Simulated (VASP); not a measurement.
# La2O3 (P1) in VASP: single point with PBE

Aim: the single point of La2O3 with PBE.

Program: VASP 6.6.1. These are calculated values, not measurements. Logs are shortened: lines on timing, memory, paths and dates and some standing lists are left out, and cuts for length are marked.

**1. The cell of the first run**

The typed cell holds 40 atoms: a = 7.881 Å, b = 7.881 Å, c = 12.376 Å, α = 90.00°, β = 90.00°, γ = 120.00°.

**2. Single point, PBE**

The input, INCAR:

```
ALGO = Normal
EDIFF = 1E-6
ENCUT = 600
GGA = PE
GGA_COMPAT = False
ISIF = 2
ISMEAR = -1
LASPH = True
LCHARG = False
LMAXMIX = 6
LREAL = Auto
LWAVE = False
NBANDS = 186
NELM = 200
PREC = Accurate
SIGMA = 0.01
```

The input, KPOINTS:

```
Automatic mesh
0
Gamma
  1 1 1
  0.25 0.25 0.25
```

The input, POSCAR:

```
La2O3
1.0
    7.8811453633     -0.0000000579      0.0000000000
   -3.9405726315      6.8252721244      0.0000000000
    0.0000000000      0.0000000000     12.3757189092
La O
16 24
Direct
    0.3352346087      0.1669367189      0.3764643808
    0.1655122815      0.3361000062      0.1236599892
    0.3350236856      0.1669595854      0.8765130837
    0.1653526635      0.3361152871      0.6236516910
    0.3350334322      0.6667556755      0.3765111037
    0.1654092670      0.8360037409      0.1236781167
    0.3352382812      0.6670342391      0.8764457470
    0.1654930253      0.8362202560      0.6236658146
    0.8351165822      0.1670618969      0.3765135449
    0.6656471681      0.3363264324      0.1236386687
    0.8349802920      0.1667765362      0.8765060973
    0.6653946481      0.3359888539      0.6236462501
    0.8349442421      0.6669081913      0.3765118481
    0.6654325403      0.8361741537      0.1236804006
    0.8351073965      0.6668705992      0.8764728557
    0.6655406660      0.8360988701      0.6236192000
    0.3344166194      0.1672929007      0.1767965594
    0.1663152296      0.3355701299      0.3232493130
    0.0001918866      0.0015981422     -0.0000546748
    0.3342203331      0.1674450745      0.6769570519
    0.1661442524      0.3357607240      0.8232832114
    0.0001775456      0.0013886294      0.5002161969
    0.3343021309      0.6673835418      0.1769970494
    0.1661689089      0.8355922166      0.3233414982
    0.0003314841      0.5017363780      0.0001737135
    0.3343412157      0.6674586336      0.6767352310
    0.1662453633      0.8356728226      0.8232744169
    0.0000996077      0.5011833548      0.4999452062
    0.8344383918      0.1674756396      0.1769132188
    0.6662347327      0.3357373405      0.3230991223
    0.5004530892      0.0011180161      0.0000225949
    0.8343405965      0.1673686543      0.6769461270
    0.6660945749      0.3355489651      0.8233314603
    0.5004469000      0.0021479233      0.5000854834
    0.8343404142      0.6675683216      0.1769238447
    0.6661328604      0.8357149028      0.3233527831
    0.5001365249      0.5016543520      0.0000674075
    0.8344691392      0.6672929065      0.6768928474
    0.6662394343      0.8354937206      0.8230996021
    0.5005052715      0.5015021112      0.5000156888
```

Potentials or basis: VASP PAW PBE potentials, release 64 (La, O).

Run with:

```bash
$ cat potpaw_PBE.64/La/POTCAR potpaw_PBE.64/O/POTCAR > POTCAR
$ mpirun -np 1 vasp_std > vasp.out
```

OUTCAR:

```text
EDIFF = 1E-6
   ENCUT = 600
   GGA = PE
   ISIF = 2
   ISMEAR = -1
   LASPH = True
   LREAL = Auto
   NELM = 200
   PREC = Accurate

 ion  position               nearest neighbor table
   1  0.335  0.167  0.376-  30 2.35  24 2.36  18 2.40  17 2.47  34 2.72  40 2.75  22 2.75
   2  0.166  0.336  0.124-  29 2.35  23 2.36  17 2.40  18 2.47  25 2.73  37 2.75  19 2.75
   3  0.335  0.167  0.877-  33 2.35  27 2.36  21 2.40  20 2.47  31 2.73  19 2.75  37 2.75
   4  0.165  0.336  0.624-  32 2.35  26 2.36  20 2.40  21 2.47  28 2.73  22 2.75  40 2.75
   5  0.335  0.667  0.377-  36 2.35  18 2.35  24 2.40  23 2.47  40 2.73  28 2.75  34 2.75
   6  0.165  0.836  0.124-  35 2.35  17 2.35  23 2.40  24 2.47  19 2.73  25 2.75  31 2.75
[... 8 lines left out ...]
  15  0.835  0.667  0.876-  27 2.35  33 2.36  39 2.40  38 2.47  25 2.73  19 2.75  37 2.75
  16  0.666  0.836  0.624-  26 2.35  32 2.36  38 2.40  39 2.47  34 2.73  22 2.75  40 2.75
  17  0.334  0.167  0.177-  10 2.35   6 2.35   2 2.40   1 2.47
[... 9 lines left out ...]
  27  0.166  0.836  0.823-  15 2.35   3 2.36   7 2.40   8 2.47
  28  0.000  0.501  0.500-   4 2.73  13 2.73   9 2.74   5 2.75  12 2.75   8 2.75
  29  0.834  0.167  0.177-   2 2.35  14 2.36  10 2.40   9 2.47
  30  0.666  0.336  0.323-   1 2.35  13 2.36   9 2.40  10 2.47
  31  0.500  0.001  0.000-  14 2.72   3 2.73   7 2.75  11 2.75   6 2.75  10 2.75
  32  0.834  0.167  0.677-   4 2.35  16 2.36  12 2.40  11 2.47
  33  0.666  0.336  0.823-   3 2.35  15 2.36  11 2.40  12 2.47
  34  0.500  0.002  0.500-   1 2.72  16 2.73  12 2.74   9 2.75   8 2.75   5 2.75
  35  0.834  0.668  0.177-   6 2.35  10 2.36  14 2.40  13 2.47
  36  0.666  0.836  0.323-   5 2.35   9 2.36  13 2.40  14 2.47
  37  0.500  0.502  0.000-   7 2.72  10 2.73  14 2.75   2 2.75   3 2.75  15 2.75
  38  0.834  0.667  0.677-   8 2.35  12 2.36  16 2.40  15 2.47
  39  0.666  0.835  0.823-   7 2.35  11 2.36  15 2.40  16 2.47
  40  0.501  0.502  0.500-  12 2.73   5 2.73  13 2.75   1 2.75  16 2.75   4 2.75

  LATTYP: Found a hexagonal cell.
 ALAT       =     7.8811453633
 C/A-ratio  =     1.5702944609

  Lattice vectors:

 A1 = (   7.8811453633,  -0.0000000579,   0.0000000000)
 A2 = (  -3.9405726315,   6.8252721244,   0.0000000000)
 A3 = (   0.0000000000,   0.0000000000,  12.3757189092)

Analysis of symmetry for initial positions (statically):
=====================================================================
 Subroutine PRICEL returns:
 Original cell was already a primitive cell.

 Routine SETGRP: Setting up the symmetry group for a
 hexagonal supercell.

 Subroutine GETGRP returns: Found  1 space group operations
 (whereof  1 operations were pure point group operations)
 out of a pool of 24 trial point group operations.

The static configuration has the point symmetry C_1 .

Analysis of symmetry for dynamics (positions and initial velocities):
[... 178 lines left out ...]
   PSTRESS=    0.0 pullay stress
   NELECT =     320.0000    total number of electrons
   NUPDOWN=      -1.0000    fix difference up-down
   EMIN   =  10.00;   EMAX   =-10.00  energy-range for DOS
   EFERMI =   0.00;   METHOD = LEGACY
   ISMEAR =    -1;   SIGMA  =   0.01  broadening in eV -4-tet -1-fermi 0-gaus
   EFERMI_NEDOS =   21; number of points for ismear=-14 and -15
   IALGO  =     38    algorithm
   IMIX   =      4    mixing-type and parameters
     AMIX     =   0.40;   BMIX     =  1.00
     AMIX_MAG =   1.60;   BMIX_MAG =  1.00
  volume/ion in A,a.u.               =      16.64       112.31
  Fermi-wavevector in a.u.,A,eV,Ry     =   1.282424  2.423430 22.376289  1.644611
  Thomas-Fermi vector in A             =   2.414736
   LORBIT       =      0    0 simple, 1 ext, 2 COOP (PROOUT), +10 PAW based schemes
   GGA     = PE    functional components
   LHFCALC =     F    Hartree Fock is set to
   AEXX    =    0.0000 exact exchange contribution
   IVDW    =     0    specifies the selected vdW correction
   LEPSILON=     F    determine dielectric tensor
   LRPA    =     F    only Hartree local field effects (RPA)
 non-spin polarized calculation
  energy-cutoff  :      600.00
  volume of cell :      665.70
 maximum number of plane-waves:     22209
 NGX is ok and might be reduce to    64

 number of electron     319.9999995 magnetization

 Free energy of the ion-electron system (eV)
  ---------------------------------------------------
  ext. energy  EPLUGINS =         0.00000000
  ---------------------------------------------------
  free energy    TOTEN  =      -335.19117340 eV

  energy without entropy =     -335.19117340  energy(sigma->0) =     -335.19117340

 E-fermi :   5.9447     XC(G=0): -10.3882

 val. band max:        5.6994825886   @ k =  -0.2500  -0.2500   0.2500
 cond. band min:       9.7121446044   @ k =   0.2500   0.5000   0.2500
 fundamental gap:      4.0126620158
 Fermi energy:         5.9446768873

 k-point     1 :       0.2500    0.2500    0.2500
  band No.  band energies     occupation
      1     -23.9840      2.00000
      2     -23.9390      2.00000
      3     -23.9174      2.00000
      4     -23.9173      2.00000
      5     -23.8849      2.00000
      6     -23.8844      2.00000
[... 1039 lines left out ...]
    171      10.4438      0.00000
    172      10.4475      0.00000
 [bands above 172 left out]

------------------------ aborting loop because EDIFF is reached ----------------------------------------

  FORCE on cell =-STRESS in cart. coord.  units (eV):
  Direction    XX          YY          ZZ          XY          YZ          ZX
  --------------------------------------------------------------------------------------
  -------------------------------------------------------------------------------------
  Total       -4.5343302     -2.2167538     -2.1711870      2.1456747      0.7397508     -1.3861420
  in kB      -10.9129957     -5.3351706     -5.2255025      5.1641008      1.7803947     -3.3360961
  external PRESSURE =      -7.1578896 kB  Pullay stress =       0.0000000 kB

 VOLUME and BASIS-vectors are now :
 -----------------------------------------------------------------------------
  energy-cutoff  :      600.00
  volume of cell :      665.70
      direct lattice vectors                 reciprocal lattice vectors
     7.881145363 -0.000000058  0.000000000     0.126885111  0.073257152  0.000000000
    -3.940572631  6.825272124  0.000000000     0.000000001  0.146514305  0.000000000
     0.000000000  0.000000000 12.375718909     0.000000000  0.000000000  0.080803387

 POSITION                                       TOTAL-FORCE (eV/Angst)
 -----------------------------------------------------------------------------------
      1.98421      1.13939      4.65902        -0.132415      0.064778     -0.016414
     -0.02000      2.29397      1.53038         0.131795     -0.067428      0.015172
      1.98245      1.13954     10.84748        -0.137930      0.069368     -0.019571
     -0.02132      2.29408      7.71814         0.134520     -0.074383      0.021046
      0.01305      4.55079      4.65960        -0.138927      0.076743     -0.019388
     -1.99072      5.70595      1.53061         0.136671     -0.069958      0.018290
[... 32 lines left out ...]
      1.95841      5.70247     10.18645         0.125742     -0.068222      0.006084
      1.96835      3.42289      6.18805        -0.001957     -0.002419     -0.000261
 -----------------------------------------------------------------------------------
    total drift:                                0.015153     -0.014303     -0.001466

  FREE ENERGIE OF THE ION-ELECTRON SYSTEM (eV)
  ---------------------------------------------------
  free  energy   TOTEN  =      -335.1911734010 eV

  energy  without entropy=     -335.1911734010  energy(sigma->0) =     -335.19117340
```

Wall time 71 min (1 thread of Oxide Virtual Turin-like, shared host); peak memory 1.1 GiB.

Results:

| Property | Result |
| --- | --- |
| Free energy | -335.1912 eV |
| Pressure | -0.7 GPa |
| Largest force | 0.160 eV/Å |
| Band gap on the k mesh | 4.01 eV |

Forces in eV/Å, atoms in the order of the input:
```
La  -0.132  0.065 -0.016
La   0.132 -0.067  0.015
La  -0.138  0.069 -0.020
La   0.135 -0.074  0.021
La  -0.139  0.077 -0.019
La   0.137 -0.070  0.018
La  -0.136  0.068 -0.013
La   0.128 -0.068  0.016
La  -0.132  0.070 -0.019
La   0.132 -0.078  0.019
La  -0.127  0.071 -0.018
La   0.129 -0.070  0.019
La  -0.125  0.074 -0.015
La   0.126 -0.068  0.016
La  -0.131  0.074 -0.019
La   0.138 -0.070  0.019
O   -0.127  0.076 -0.006
O    0.125 -0.071  0.006
O    0.001 -0.003  0.004
O   -0.124  0.074 -0.005
O    0.130 -0.074  0.002
O   -0.001  0.000 -0.002
O   -0.126  0.070 -0.005
O    0.128 -0.071  0.003
O   -0.003 -0.004  0.001
O   -0.125  0.073 -0.004
O    0.127 -0.069  0.003
O    0.002 -0.002  0.002
O   -0.129  0.074 -0.006
O    0.128 -0.071  0.006
O   -0.003  0.002  0.000
O   -0.129  0.071 -0.007
O    0.128 -0.071  0.005
O    0.002 -0.004  0.001
O   -0.126  0.070 -0.007
O    0.128 -0.071  0.004
O    0.005 -0.003  0.002
O   -0.132  0.073 -0.006
O    0.126 -0.068  0.006
O   -0.002 -0.002  0.000
```

Stress tensor (GPa, compression positive):
```
-1.09  0.52 -0.33
 0.52 -0.53  0.18
-0.33  0.18 -0.52
```

Caveat: spin-orbit coupling is left out, which moves the levels of the heavy elements; a shifted mesh leaves out Γ, where band edges can lie.
